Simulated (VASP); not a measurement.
A run of VASP 6.6.1 is set up as follows.

Contents of INCAR:

```
SYSTEM = Na4Er
ALGO = All
EDIFF = 1E-6
ENCUT = 690
GGA = PE
GGA_COMPAT = .False.
ISEARCH = 1
ISIF = 2
ISMEAR = 0
KPAR = 4
LASPH = .True.
LCHARG = .False.
LMAXMIX = 6
LREAL = .False.
LWAVE = .False.
NBANDS = 33
NELM = 300
PREC = Accurate
SIGMA = 0.1
```

File KPOINTS:

```
k-points
0
Gamma
  4 4 4
  0 0 0
```

Contents of POSCAR:

```
Na4Er
1.0
    0.0000000000      3.9915078400      3.9915078400
    3.9915078400      0.0000000000      3.9915078400
    3.9915078400      3.9915078400      0.0000000000
Na Er
4 1
Direct
    0.1180050700      0.1180050700      0.1180050700
    0.1180050700      0.1180050700      0.6459847800
    0.1180050700      0.6459847800      0.1180050700
    0.6459847800      0.1180050700      0.1180050700
    0.5000000000      0.5000000000      0.5000000000
```

Potentials or basis: VASP PAW PBE potentials, release 64 (Na_pv, Er).

The run is started by

```sh
$ cat potpaw_PBE.64/Na_pv/POTCAR potpaw_PBE.64/Er/POTCAR > POTCAR
$ mpirun -np 4 vasp_std > vasp.out
```

(1) Estimate the largest force.

(2) What does it give for the pressure?

## Answers

(1) 0.799 eV/Å.

(2) 11.8 GPa.

Caveat: the cell stands under pressure.

The PBE single point behind this (5 atoms in its input) took 2.8 min on 4 MPI ranks of Intel Xeon Platinum 8259CL (Skylake/Cascade Lake). The host was shared with other jobs.
